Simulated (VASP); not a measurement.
Set up this calculation in VASP 6.6.1, as the native input.

```yaml
Task: single point
Functional: r2SCAN
Potentials_or_basis: VASP PAW PBE potentials, release 64 (W_sv, S)
Cutoff: 520 eV
k_mesh: 10 × 10 × 1
Occupations: fermi-dirac, width 0.05 eV
Spin: no spin polarisation
Dipole_correction: no
Further_INCAR_settings: ALGO = Normal; EDIFF = 1e-06; NBANDS = 64
```

WS2, a slab with vacuum:

```xyz
12
Lattice="3.1831 0.0000 0.0000 -1.5916 2.7567 0.0000 0.0000 0.0000 35.1806" Properties=species:S:1:pos:R:3 pbc="T T T"
W     0.0000    1.8378   20.8380
W     0.0000    1.8378    7.8593
W     1.5916    0.9189   27.3212
W     1.5916    0.9189   14.3425
S     0.0000    1.8378   28.8885
S     0.0000    1.8378   15.9024
S     1.5916    0.9189   22.3967
S     1.5916    0.9189    9.4193
S     0.0000    1.8378   25.7613
S     0.0000    1.8378   12.7839
S     1.5916    0.9189   19.2781
S     1.5916    0.9189    6.2921
```

The input as run:

POSCAR

```
WS2
1.0
    3.1831225544      0.0000000000      0.0000000000
   -1.5915612772      2.7566649955      0.0000000000
    0.0000000000      0.0000000000     35.1805582101
W S
4 8
Direct
    0.3333333333      0.6666666667      0.5923166100
    0.3333333333      0.6666666667      0.2234000000
    0.6666666667      0.3333333333      0.7766000000
    0.6666666667      0.3333333333      0.4076833900
    0.3333333333      0.6666666667      0.8211496400
    0.3333333333      0.6666666667      0.4520236900
    0.6666666667      0.3333333333      0.6366210700
    0.6666666667      0.3333333333      0.2677418400
    0.3333333333      0.6666666667      0.7322581600
    0.3333333333      0.6666666667      0.3633789300
    0.6666666667      0.3333333333      0.5479763100
    0.6666666667      0.3333333333      0.1788503600
```

INCAR.step1

```
SYSTEM = WS2
  PREC = Accurate
  ENCUT = 520
  ISMEAR = -1
  SIGMA = 0.05
  LREAL = .FALSE.
  LASPH = .TRUE.
  NELM = 60
  NBANDS = 64
  GGA = PE
  ALGO = Normal
  EDIFF = 1E-4
  LWAVE = .TRUE.
  LCHARG = .FALSE.
```

INCAR.step2

```
SYSTEM = WS2
  PREC = Accurate
  ENCUT = 520
  EDIFF = 1E-6
  ISMEAR = -1
  SIGMA = 0.05
  LREAL = .FALSE.
  LASPH = .TRUE.
  NELM = 60
  ALGO = Normal
  ISIF = 2
  LWAVE = .FALSE.
  LCHARG = .TRUE.
  METAGGA = R2SCAN
  LMIXTAU = .TRUE.
  LELF = .TRUE.
  LVHAR = .TRUE.
  NBANDS = 64
  ISTART = 1
```

KPOINTS

```
regular mesh
0
G
  10 10 1
  0 0 0
```

Potentials or basis: VASP PAW PBE potentials, release 64 (W_sv, S).

The run is started by

```console
$ cat potpaw_PBE.64/W_sv/POTCAR potpaw_PBE.64/S/POTCAR > POTCAR
$ cp INCAR.step1 INCAR
$ mpirun -np 1 vasp_std > vasp.out
$ cp INCAR.step2 INCAR
$ mpirun -np 1 vasp_std > vasp.out
```

It gave:

| Property | Result |
| --- | --- |
| Largest force | 0.147 eV/Å |
| Band gap on the k mesh | 1.55 eV (least direct gap 2.23 eV) |

Caveat: there is no dipole correction, which matters where the two faces differ; the PAW data sets were made with another functional, which shifts forces and pressure a little; spin-orbit coupling is left out, which moves the levels of the heavy elements.

It took 19 min on 1 thread of Intel(R) Xeon(R) 6975P-C (Granite Rapids) (shared host), peak memory 0.52 GiB.
